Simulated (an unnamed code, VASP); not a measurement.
## KCl: VASP beside the unnamed code

```
K Cl
1.0
     3.98914    0.00000    0.00000
     0.00000    3.77117    0.00000
     0.00000    0.00000    3.77117
K Cl
1 1
Cartesian
  0.0000 0.0000 0.0000
  1.9946 1.8856 1.8856
```

Change from the starting cell: uniaxial_x strain +5.8%.

Alike in both runs: task single point; functional HSE06; k mesh 6 × 6 × 6; no spin polarisation.

|  | VASP | unnamed code |
| --- | --- | --- |
| version | VASP 6.6.1 | unnamed code |
| potentials or method | VASP PAW PBE potentials, release 64 (K_sv, Cl) | plane waves, PAW |
| plane-wave cutoff (eV) | 520 | 420 |
| occupations | gaussian, width 0.01 eV | fixed |
| valence electrons in the cell | 16 | 16 |

```csv
,VASP,unnamed code,unnamed code less VASP
gap on the k mesh at the Fermi level (eV),5.97,5.97,0.000
pressure (GPa),-0.5,-0.5,-0.01
"traceless stress, the component that is largest in VASP (GPa)",-1.65,-1.65,-0.005
```

The unnamed code's warnings: stress exchange threshold loose, stress scf threshold loose.

Run times:

- unnamed code: 49 s of wall time on 4 threads of an Arm Neoverse N1, started by `dft run input.yaml --threads 4 --pin off --max-ram 3686MiB --backend cpu --events-out ev --progress --plain --runs-dir out`.

Each time is that of a single run on a host shared with other jobs, which can slow it. A run may also have computed things that aren't shown. The unnamed code was a development build. These times show the scale of the cost.
